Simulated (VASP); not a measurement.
Ti: relaxation of shape and atoms at fixed volume with r2SCAN

Ti:

```
CELL_PARAMETERS angstrom
2.93243 0.00000 0.00000
-1.46621 2.53956 0.00000
0.00000 0.00000 4.63785
ATOMIC_POSITIONS crystal
Ti 0.33333 0.66667 0.75000
Ti 0.66667 0.33333 0.25000
```

```
Program                : VASP 6.6.1
Task                   : relaxation of shape and atoms at fixed volume
Functional             : r2SCAN
Potentials or basis    : VASP PAW PBE potentials, release 64 (Ti_sv)
Cutoff                 : 600 eV
k mesh                 : 16 × 16 × 10
Occupations            : gaussian, width 0.05 eV
Spin                   : no spin polarisation
Dipole correction      : no
Further INCAR settings : ALGO = Normal; EDIFF = 1e-06; IBRION = 2; EDIFFG = -0.01; NSW = 60; ISIF = 4
```

```
Pressure after relaxing : 0.7 GPa
Band gap on the k mesh  : zero (bands 12 and 13 overlap by 1.22 eV)
```

Final structure:
```yaml
crystal:
  lattice:
    - [2.93243, 0.00000, 0.00000]
    - [-1.46621, 2.53956, 0.00000]
    - [0.00000, 0.00000, 4.63785]
  atoms:
    - { symbol: Ti, position: [0.33333, 0.66667, 0.75000] }
    - { symbol: Ti, position: [0.66667, 0.33333, 0.25000] }
```

Levels at points of the mesh, in eV from the Fermi level:
| k point | band 9 | band 10 | band 11 | band 12 | band 13 | band 14 | band 15 | band 16 |
| --- | --- | --- | --- | --- | --- | --- | --- | --- |
| (0.00, 0.00, 0.00) | -6.63 | -2.88 | 0.59 | 0.86 | 0.86 | 0.98 | 1.40 | 1.40 |
| (0.50, 0.00, 0.00) | -2.53 | -2.30 | -1.96 | -0.84 | 0.61 | 0.70 | 1.27 | 3.56 |
| (0.00, 0.00, 0.50) | -4.68 | -4.68 | 0.07 | 0.07 | 0.78 | 0.78 | 0.78 | 0.78 |
| (0.50, 0.00, 0.50) | -2.70 | -2.70 | -0.88 | -0.88 | 1.25 | 1.25 | 1.91 | 1.91 |

Run time: 2.7 min on 1 thread of Intel(R) Xeon(R) 6975P-C (Granite Rapids) (shared host), peak memory 0.24 GiB.

Caveat: the PAW data sets were made with another functional, which shifts forces and pressure a little.
